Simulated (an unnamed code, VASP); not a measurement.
# One calculation of AgPAu3, two programs

Contents of INCAR:

```
SYSTEM = AgPAu3
PREC     = Accurate       ! precision mode
ENCUT    = 520            ! plane-wave cutoff, eV
EDIFF    = 1E-6           ! SCF threshold, eV
ISMEAR   = 0              ! smearing method
SIGMA    = 0.1            ! smearing width, eV
LREAL    = .False.        ! projectors in reciprocal space
LASPH    = .True.         ! aspherical terms in the spheres
NELM     = 100            ! most SCF steps
ALGO     = Normal         ! electronic algorithm
ISIF     = 2              ! what is computed and relaxed
LWAVE    = .False.        ! write WAVECAR
LCHARG   = .False.        ! write CHGCAR
GGA      = PE             ! functional
NBANDS   = 32             ! bands
```

The input KPOINTS:

```
regular mesh
0
Gamma
  4 4 4
  0 0 0
```

Contents of POSCAR:

```
AgPAu3
1.0
    4.4401792900      0.0000000000      0.0000000000
    0.0000000000      4.4401792900      0.0000000000
    0.0000000000      0.0000000000      4.4401792900
Ag P Au
1 1 3
Direct
    0.0000000000      0.0000000000      0.0000000000
    0.5000000000      0.5000000000      0.5000000000
    0.0000000000      0.5000000000      0.5000000000
    0.5000000000      0.0000000000      0.5000000000
    0.5000000000      0.5000000000      0.0000000000
```

Input for the unnamed code:

```yaml
crystal:
  lattice:
    - [4.44017929, 0.0, 0.0]
    - [0.0, 4.44017929, 0.0]
    - [0.0, 0.0, 4.44017929]
  atoms:
    - { symbol: Ag, position: [0.0, 0.0, 0.0] }
    - { symbol: P, position: [0.5, 0.5, 0.5] }
    - { symbol: Au, position: [0.0, 0.5, 0.5] }
    - { symbol: Au, position: [0.5, 0.0, 0.5] }
    - { symbol: Au, position: [0.5, 0.5, 0.0] }
basis:
  ecutwfc: 420
kpoints:
  mp_grid: { grid: [4, 4, 4] }
hamiltonian:
  xc: pbe
scf:
  occupations: { method: gaussian, width: 0.1 }
  lower_state_search: "off"
output:
  forces: true
  stress: true
  eigenvalues: true
```

Change from the starting cell: species swapped into the Mn3SnN type (Pm-3m, No. 221).

Alike in both runs: task single point; functional PBE; k mesh 4 × 4 × 4; occupations gaussian, width 0.1 eV; no spin polarisation.

|  | VASP | unnamed code |
| --- | --- | --- |
| version | VASP 6.6.1 | unnamed code |
| potentials or method | VASP PAW PBE potentials, release 64 (Ag, P, Au) | scalar-relativistic, plane waves, PAW |
| plane-wave cutoff (eV) | 520 | 420 |
| valence electrons in the cell | 49 | 81 |

VASP gave:

* gap on the k mesh at the Fermi level (eV): none
* pressure (GPa): 25.8

Question: Which values does the unnamed code return?

Answer: gap on the k mesh at the Fermi level (eV): none; pressure (GPa): 26.0.

A gap of «none» marks a metal or a gap that the smearing closes. The functional is the same, so the differences come from potentials, cutoffs and numerics. VASP's potentials hold 49 valence electrons a cell and the unnamed code's 81, so a difference there can come from the potentials and not from the codes.

Spin-orbit coupling is off throughout.

Cost of the runs:

|  | unnamed code | VASP |
| --- | --- | --- |
| wall time | 2 s | not given |
| run on | 1 thread | 1 core |
| processor | Arm Neoverse V2 | Intel Xeon 8259CL |
| launch command | `dft run input.yaml --threads 1 --pin off --max-ram 2048MiB --backend cpu --events-out ev --progress --plain --runs-dir out` | `mpirun -np 1 vasp_std > vasp.out` |

Each run was timed once on a shared host, so it is rough. A run may also have computed things that aren't shown. The unnamed code was a development build.
